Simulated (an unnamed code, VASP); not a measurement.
# One calculation of Si4Ge2Ru, two programs

```
Si Ge Ru
1.0
     4.03956   -3.97595    0.00000
     4.03956    3.97595    0.00000
     0.00000    0.00000    7.16033
Si Ge Ru
8 4 2
Direct
  0.47145 0.05607 0.75000
  0.94393 0.52855 0.75000
  0.05607 0.47145 0.25000
  0.52855 0.94393 0.25000
  0.66076 0.66076 0.50000
  0.66076 0.66076 0.00000
  0.33924 0.33924 0.50000
  0.33924 0.33924 0.00000
  0.15950 0.84050 0.47022
  0.15950 0.84050 0.02978
  0.84050 0.15950 0.52978
  0.84050 0.15950 0.97022
  0.64637 0.35363 0.25000
  0.35363 0.64637 0.75000
```

Alike in both runs: task relaxation of cell and atoms; functional PBE; k mesh 6 × 6 × 4; occupations gaussian, width 0.1 eV; no spin polarisation.

```csv
,VASP,unnamed code
version,VASP 6.6.1,unnamed code
potentials or method,"VASP PAW PBE potentials, release 64 (Si, Ge_d, Ru_pv)","scalar-relativistic, plane waves, PAW"
plane-wave cutoff (eV),600,420
valence electrons in the cell,116,120
```

```csv
,VASP,unnamed code,unnamed code less VASP
"gap on the k mesh at the Fermi level, each at its own relaxed structure (eV)",none,none,-
relaxed volume (Å³/atom),16.39,16.39,-0.004
relaxed length of the cell vector where the two differ most in proportion (Å),7.235,7.237,+0.0020
```

A gap of «none» marks a metal or a gap that the smearing closes. VASP's potentials hold 116 valence electrons a cell and the unnamed code's 120, so a difference there can come from the potentials and not from the codes.

Run times:

|  | VASP | unnamed code |
| --- | --- | --- |
| wall time | not given | 5.1 min |
| run on | 1 MPI rank | 1 thread |
| processor | AMD EPYC 7R13 (Zen 3) | Arm Neoverse V2 |
| GPUs | 1 NVIDIA H100 GPU | none |
| launch command | `mpirun -np 1 vasp_std > vasp.out` | `dft run input.yaml --threads 1 --pin off --max-ram 2560MiB --backend cpu --events-out ev --progress --plain --runs-dir out` |

Each time is that of a single run on a shared host, so it is rough. The unnamed code's time covers its whole relaxation, of 7 steps. The unnamed code was a development build. These times show the scale of the cost.
